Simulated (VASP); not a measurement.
# Co (P1) in VASP: single point with PBE

Aim: the single point of Co with PBE.

Everything below comes from runs of VASP 6.6.1. Logs are shortened: lines on timing, memory, paths and dates and some standing lists are left out, and cuts for length are marked.

## 1. The cell of the first run

The typed cell holds 16 atoms: a = 7.080 Å, b = 7.080 Å, c = 3.540 Å, α = 90.00°, β = 90.00°, γ = 90.00°.

## 2. Single point, PBE, collinear spin, antiferromagnetic start

The input, INCAR:

```
SYSTEM = Co
PREC = Accurate ; ENCUT = 540
EDIFF = 1E-6 ; ISMEAR = -1
SIGMA = 0.1 ; LREAL = .False.
LASPH = .True. ; NELM = 200
ALGO = Normal ; ISIF = 2
LWAVE = .False. ; LCHARG = .False.
ISPIN = 2 ; MAGMOM = 1.8 -1.8 1.8 -1.8 1.8 -1.8 1.8 -1.8 1.8 -1.8 1.8 -1.8 1.8 -1.8 1.8 -1.8
LORBIT = 11 ; LMAXMIX = 4
GGA = PE ; ISYM = 0
NBANDS = 90 ; GGA_COMPAT = .False.
```

The input, KPOINTS:

```
Automatic mesh
0
Gamma
  1 1 1
  0 0 0
```

The input, POSCAR:

```
Co
1.0
    7.0800000000      0.0000000000      0.0000000000
    0.0000000000      7.0800000000      0.0000000000
    0.0000000000      0.0000000000      3.5400000000
Co
16
Direct
    0.9982625000      0.9983090000      0.9781120000
    0.9845662000      0.2568853000      0.4936977000
    0.2515060000      0.0053173000      0.4845372000
    0.2441614000      0.2464577000      0.0055138000
    0.0001967000      0.5057869000      0.9847400000
    0.0022288000      0.7476105000      0.5036521000
    0.2423512000      0.5125136000      0.4980368000
    0.2545057000      0.7490856000      0.9813201000
    0.4956510000      0.0041656000      0.0201228000
    0.4976019000      0.2486932000      0.4754453000
    0.7443665000      0.9974461000      0.4918019000
    0.7339060000      0.2457916000      0.9932277000
    0.5045364000      0.4939289000      0.9945362000
    0.4980636000      0.7561290000      0.5001863000
    0.7506988000      0.5040678000      0.5105004000
    0.7492262000      0.7604413000      0.0017376000
```

Potentials or basis: VASP PAW PBE potentials, release 64 (Co).

Launch:

```console
cat potpaw_PBE.64/Co/POTCAR > POTCAR
mpirun -np 8 vasp_gam > vasp.out
```

OUTCAR:

```text
SYSTEM = Co
   PREC = Accurate
   ENCUT = 540
   EDIFF = 1E-6
   ISMEAR = -1
   LREAL = .False.
   LASPH = .True.
   NELM = 200
   ISIF = 2
   ISPIN = 2
   LORBIT = 11
   GGA = PE
   ISYM = 0

 ion  position               nearest neighbor table
   1  0.998  0.998  0.978-  16 2.44   6 2.44   4 2.48  11 2.49   3 2.50   2 2.51   8 2.53   3 2.54
                            11 2.56  12 2.56   6 2.57   2 2.59
   2  0.985  0.257  0.494-  15 2.41   5 2.48  11 2.50  12 2.51  12 2.51   1 2.51   5 2.52   4 2.52
                             7 2.57   4 2.58   1 2.59   3 2.60
   3  0.252  0.005  0.485-   9 2.39   4 2.41  10 2.45  14 2.48   1 2.50   4 2.51   8 2.53   1 2.54
                             6 2.54   8 2.54   9 2.57   2 2.60
   4  0.244  0.246  0.006-   3 2.41  10 2.45   9 2.47   1 2.48   3 2.51   5 2.52   2 2.52  13 2.54
                             7 2.57   2 2.58  10 2.60   7 2.60
   5  0.000  0.506  0.985-   6 2.41   7 2.43  15 2.44   2 2.48   8 2.49   7 2.50   6 2.51   4 2.52
                             2 2.52  16 2.53  15 2.57  12 2.64
   6  0.002  0.748  0.504-   7 2.38   5 2.41   1 2.44   8 2.46  15 2.48   5 2.51  16 2.52  16 2.52
                             3 2.54  11 2.54   8 2.57   1 2.57
   7  0.242  0.513  0.498-   6 2.38   8 2.40   5 2.43   8 2.48   5 2.50  14 2.50  13 2.56   4 2.57
                             2 2.57  13 2.58  10 2.60   4 2.60
   8  0.255  0.749  0.981-   7 2.40  14 2.42   6 2.46   7 2.48   9 2.49   5 2.49  14 2.52   3 2.53
                            13 2.53   1 2.53   3 2.54   6 2.57
   9  0.496  0.004  0.020-  10 2.37   3 2.39  12 2.40  11 2.43  14 2.44   4 2.47   8 2.49  16 2.49
                            14 2.54   3 2.57  11 2.57  10 2.59
  10  0.498  0.249  0.475-   9 2.37  12 2.39  13 2.43   4 2.45   3 2.45  12 2.48  11 2.49  13 2.53
                            15 2.55   9 2.59   4 2.60   7 2.60
  11  0.744  0.997  0.492-  16 2.41   9 2.43  14 2.44  16 2.46   1 2.49  12 2.49  10 2.49  12 2.50
                             2 2.50   6 2.54   1 2.56   9 2.57
  12  0.734  0.246  0.993-  10 2.39  13 2.39   9 2.40  10 2.48  11 2.49  11 2.50  15 2.51   2 2.51
                             2 2.51   1 2.56  15 2.59   5 2.64
  13  0.505  0.494  0.995-  12 2.39  10 2.43  15 2.45  15 2.53  10 2.53   8 2.53   4 2.54  14 2.55
                             7 2.56  16 2.56   7 2.58  14 2.58
  14  0.498  0.756  0.500-   8 2.42  11 2.44   9 2.44   3 2.48   7 2.50  16 2.51  16 2.51   8 2.52
                            15 2.53   9 2.54  13 2.55  13 2.58
  15  0.751  0.504  0.511-   2 2.41   5 2.44  13 2.45   6 2.48  12 2.51  16 2.51  13 2.53  14 2.53
                            10 2.55  16 2.56   5 2.57  12 2.59
  16  0.749  0.760  0.002-  11 2.41   1 2.44  11 2.46   9 2.49  14 2.51  14 2.51  15 2.51   6 2.52
                             6 2.52   5 2.53  15 2.56  13 2.56

IMPORTANT INFORMATION: All symmetrisations will be switched off!
NOSYMM: (Re-)initialisation of all symmetry stuff for point group C_1.

----------------------------------------------------------------------------------------

                                     Primitive cell

  volume of cell :     177.4475

  direct lattice vectors                    reciprocal lattice vectors
     7.080000000  0.000000000  0.000000000     0.141242938  0.000000000  0.000000000
     0.000000000  7.080000000  0.000000000     0.000000000  0.141242938  0.000000000
     0.000000000  0.000000000  3.540000000     0.000000000  0.000000000  0.282485876

  length of vectors
     7.080000000  7.080000000  3.540000000     0.141242938  0.141242938  0.282485876

  position of ions in fractional coordinates (direct lattice)
     0.998262500  0.998309000  0.978112000
     0.984566200  0.256885300  0.493697700
     0.251506000  0.005317300  0.484537200
     0.244161400  0.246457700  0.005513800
     0.000196700  0.505786900  0.984740000
     0.002228800  0.747610500  0.503652100
[... 8 lines left out ...]
     0.750698800  0.504067800  0.510500400
     0.749226200  0.760441300  0.001737600

  ion indices of the primitive-cell ions
   primitive index   ion index
                 1           1
                 2           2
                 3           3
                 4           4
                 5           5
                 6           6
[... 8 lines left out ...]
                15          15
                16          16

----------------------------------------------------------------------------------------

 KPOINTS: Automatic mesh

Automatic generation of k-mesh.
 Grid dimensions read from file:
 generate k-points for:    1    1    1

 Generating k-lattice:

  Cartesian coordinates                     Fractional coordinates (reciprocal lattice)
     0.141242938  0.000000000  0.000000000     1.000000000  0.000000000  0.000000000
     0.000000000  0.141242938  0.000000000     0.000000000  1.000000000  0.000000000
     0.000000000  0.000000000  0.282485876     0.000000000  0.000000000  1.000000000

  Length of vectors
     0.141242938  0.141242938  0.282485876

  Shift w.r.t. Gamma in fractional coordinates (k-lattice)
     0.000000000  0.000000000  0.000000000

 Subroutine IBZKPT returns following result:
 ===========================================

 Found      1 irreducible k-points:

 Following reciprocal coordinates:
            Coordinates               Weight
  0.000000  0.000000  0.000000      1.000000
   k-points           NKPTS =      1   k-points in BZ     NKDIM =      1   number of bands    NBANDS=     96
   number of dos      NEDOS =    301   number of ions     NIONS =     16
   total plane-waves  NPLWV =  81648
   dimension x,y,z NGX =    54 NGY =   54 NGZ =   28
   dimension x,y,z NGXF=   108 NGYF=  108 NGZF=   56
   ions per type =              16
   NGX,Y,Z   is equivalent  to a cutoff of  12.68, 12.68, 13.15 a.u.
   NGXF,Y,Z  is equivalent  to a cutoff of  25.36, 25.36, 26.30 a.u.
 SYSTEM =  Co
   PREC   = accura    normal or accurate (medium, high low for compatibility)
   ISTART =      0    job   : 0-new  1-cont  2-samecut
   ICHARG =      2    charge: 1-file 2-atom 10-const
   ISPIN  =      2    spin polarized calculation?
   LNONCOLLINEAR =      F non collinear calculations
   LSORBIT =      F    spin-orbit coupling
   LASPH  =      T    aspherical Exc in radial PAW
   ENCUT  =  540.0 eV  39.69 Ry    6.30 a.u.  13.41 13.41  6.71*2*pi/ulx,y,z
   NELM   =    200;   NELMIN=  2; NELMDL= -5     # of ELM steps
   EDIFF  = 0.1E-05   stopping-criterion for ELM
   LREAL  =      F    real-space projection
   EDIFFG = 0.1E-04   stopping-criterion for IOM
   NSW    =      0    number of steps for IOM
   IBRION =     -1    ionic relax: 0-MD 1-quasi-New 2-CG
   NFREE  =      0    steps in history (QN), initial steepest desc. (CG)
   ISIF   =      2    stress and relaxation
   ISYM   =      0    0-nonsym 1-usesym 2-fastsym
   POTIM  = 0.5000    time-step for ionic-motion
   TEBEG  =    0.0;   TEEND  =   0.0 temperature during run
   PSTRESS=    0.0 pullay stress
   NELECT =     144.0000    total number of electrons
   NUPDOWN=      -1.0000    fix difference up-down
   EMIN   =  10.00;   EMAX   =-10.00  energy-range for DOS
   EFERMI =   0.00;   METHOD = LEGACY
   ISMEAR =    -1;   SIGMA  =   0.10  broadening in eV -4-tet -1-fermi 0-gaus
   EFERMI_NEDOS =   21; number of points for ismear=-14 and -15
   IALGO  =     38    algorithm
   IMIX   =      4    mixing-type and parameters
     AMIX     =   0.40;   BMIX     =  1.00
     AMIX_MAG =   1.60;   BMIX_MAG =  1.00
  volume/ion in A,a.u.               =      11.09        74.84
  Fermi-wavevector in a.u.,A,eV,Ry     =   1.527000  2.885612 31.725104  2.331729
  Thomas-Fermi vector in A             =   2.634956
   LORBIT       =     11    0 simple, 1 ext, 2 COOP (PROOUT), +10 PAW based schemes
   GGA     = PE    functional components
   LHFCALC =     F    Hartree Fock is set to
   AEXX    =    0.0000 exact exchange contribution
   IVDW    =     0    specifies the selected vdW correction
   LEPSILON=     F    determine dielectric tensor
   LRPA    =     F    only Hartree local field effects (RPA)
 spin polarized calculation
  energy-cutoff  :      540.00
  volume of cell :      177.45
 maximum number of plane-waves:      2487
 NGX is ok and might be reduce to    54

 number of electron     144.0000011 magnetization      -0.0130420

 number of electron     144.0000011 magnetization       0.0018198

 Free energy of the ion-electron system (eV)
  ---------------------------------------------------
  ext. energy  EPLUGINS =         0.00000000
  ---------------------------------------------------
  free energy    TOTEN  =      -115.67702203 eV

  energy without entropy =     -115.01079720  energy(sigma->0) =     -115.34390962

 E-fermi :  10.1477     XC(G=0): -13.2482

 val. band max:        9.9800697382   @ k =   0.0000   0.0000   0.0000
 cond. band min:      10.3214598346   @ k =   0.0000   0.0000   0.0000
 fundamental gap:      0.3413900964
 Fermi energy:        10.1476908403

 spin component 1

 k-point     1 :       0.0000    0.0000    0.0000
  band No.  band energies     occupation
      1       1.1668      1.00000
      2       3.9281      1.00000
      3       4.0319      1.00000
      4       4.0858      1.00000
      5       4.1567      1.00000
      6       5.5193      1.00000
[... 76 lines left out ...]
     83      10.5726      0.01407
     84      10.7228      0.00317
 Fermi energy:        10.1476908403

 spin component 2

 k-point     1 :       0.0000    0.0000    0.0000
  band No.  band energies     occupation
      1       1.1669      1.00000
      2       3.9275      1.00000
      3       4.0317      1.00000
      4       4.0861      1.00000
      5       4.1578      1.00000
      6       5.5198      1.00000
[... 76 lines left out ...]
     83      10.5719      0.01417
     84      10.7231      0.00316
 [bands above 84 left out]

------------------------ aborting loop because EDIFF is reached ----------------------------------------

  FORCE on cell =-STRESS in cart. coord.  units (eV):
  Direction    XX          YY          ZZ          XY          YZ          ZX
  --------------------------------------------------------------------------------------
  -------------------------------------------------------------------------------------
  Total       -5.9147264     -5.6780984    -50.5555896     -0.0430752      0.1528314     -0.2656158
  in kB      -53.4042064    -51.2676863   -456.4676296     -0.3889270      1.3799185     -2.3982514
  external PRESSURE =    -187.0465074 kB  Pullay stress =       0.0000000 kB

 VOLUME and BASIS-vectors are now :
 -----------------------------------------------------------------------------
  energy-cutoff  :      540.00
  volume of cell :      177.45
      direct lattice vectors                 reciprocal lattice vectors
     7.080000000  0.000000000  0.000000000     0.141242938  0.000000000  0.000000000
     0.000000000  7.080000000  0.000000000     0.000000000  0.141242938  0.000000000
     0.000000000  0.000000000  3.540000000     0.000000000  0.000000000  0.282485876

 POSITION                                       TOTAL-FORCE (eV/Angst)
 -----------------------------------------------------------------------------------
      7.06770      7.06803      3.46252        -0.078565      0.417570      0.451721
      6.97073      1.81875      1.74769         0.673603     -0.350505     -0.060305
      1.78066      0.03765      1.71526        -0.647172     -0.354864      0.399953
      1.72866      1.74492      0.01952         0.001645      0.531170     -0.532610
      0.00139      3.58097      3.48598        -0.389926     -0.261879      0.552012
      0.01578      5.29308      1.78293        -0.179252      0.501214     -0.468993
[... 8 lines left out ...]
      5.31495      3.56880      1.80717        -0.339365      0.010525     -0.525774
      5.30452      5.38392      0.00615        -0.079297     -0.538207     -0.063785
 -----------------------------------------------------------------------------------
    total drift:                                0.000047     -0.000571      0.000069

  FREE ENERGIE OF THE ION-ELECTRON SYSTEM (eV)
  ---------------------------------------------------
  free  energy   TOTEN  =      -115.6770220320 eV

  energy  without entropy=     -115.0107971991  energy(sigma->0) =     -115.34390962

 total charge

# of ion       s       p       d       tot
------------------------------------------
    1        0.500   0.378   7.355   8.233
    2        0.496   0.371   7.351   8.219
    3        0.505   0.394   7.364   8.263
    4        0.498   0.377   7.354   8.229
    5        0.504   0.397   7.361   8.262
    6        0.509   0.403   7.367   8.279
[... 8 lines left out ...]
   15        0.503   0.388   7.361   8.252
   16        0.504   0.392   7.365   8.261
--------------------------------------------------
tot          8.082   6.297 117.816 132.195

 magnetization (x)

# of ion       s       p       d       tot
------------------------------------------
    1        0.000   0.000   0.028   0.029
    2        0.000   0.000   0.015   0.016
    3       -0.000  -0.000  -0.025  -0.025
    4       -0.000  -0.000  -0.009  -0.010
    5       -0.000  -0.000  -0.044  -0.045
    6        0.000   0.000   0.019   0.019
[... 8 lines left out ...]
   15        0.000   0.000   0.025   0.025
   16       -0.000  -0.000  -0.003  -0.003
--------------------------------------------------
tot         -0.000   0.000  -0.001  -0.001
```

Wall time 1.9 min (8 MPI ranks of Intel Xeon Platinum 8259CL at 2.50GHz (Skylake/Cascade Lake), shared host); peak memory 0.15 GiB.

What came out:

- Free energy: -115.6770 eV
- Pressure: -18.7 GPa
- Largest force: 1.177 eV/Å
- Net moment: 0.00 μB per cell
- Site moments: Co +0.03, +0.02, -0.03, -0.01, -0.04, +0.06, +0.01, -0.00 (each value once) μB
- Valence electrons inside the program's atomic spheres: Co 8.23, 8.22, 8.26, 8.28, 8.25, 8.27, 8.32, 8.29, 8.24 (each value once)

Forces on the atoms (eV/Å):
```
Co  -0.079  0.418  0.452
Co   0.674 -0.351 -0.060
Co  -0.647 -0.355  0.400
Co   0.002  0.531 -0.533
Co  -0.390 -0.262  0.552
Co  -0.179  0.501 -0.469
Co   0.486 -1.025 -0.315
Co  -0.024  0.367  0.497
Co  -0.213 -0.224 -1.027
Co  -0.135  0.485  0.950
Co   0.317  0.081  0.194
Co   1.020  0.218 -0.090
Co  -0.637  0.630  0.032
Co   0.225 -0.486  0.006
Co  -0.339  0.011 -0.526
Co  -0.079 -0.538 -0.064
```

Caveat: the k points lie up to 1.77 Å⁻¹ apart, too coarse for converged energies, forces and pressures; forces of over 1 eV/Å act on the atoms, so gaps and moduli don't describe the material at rest.
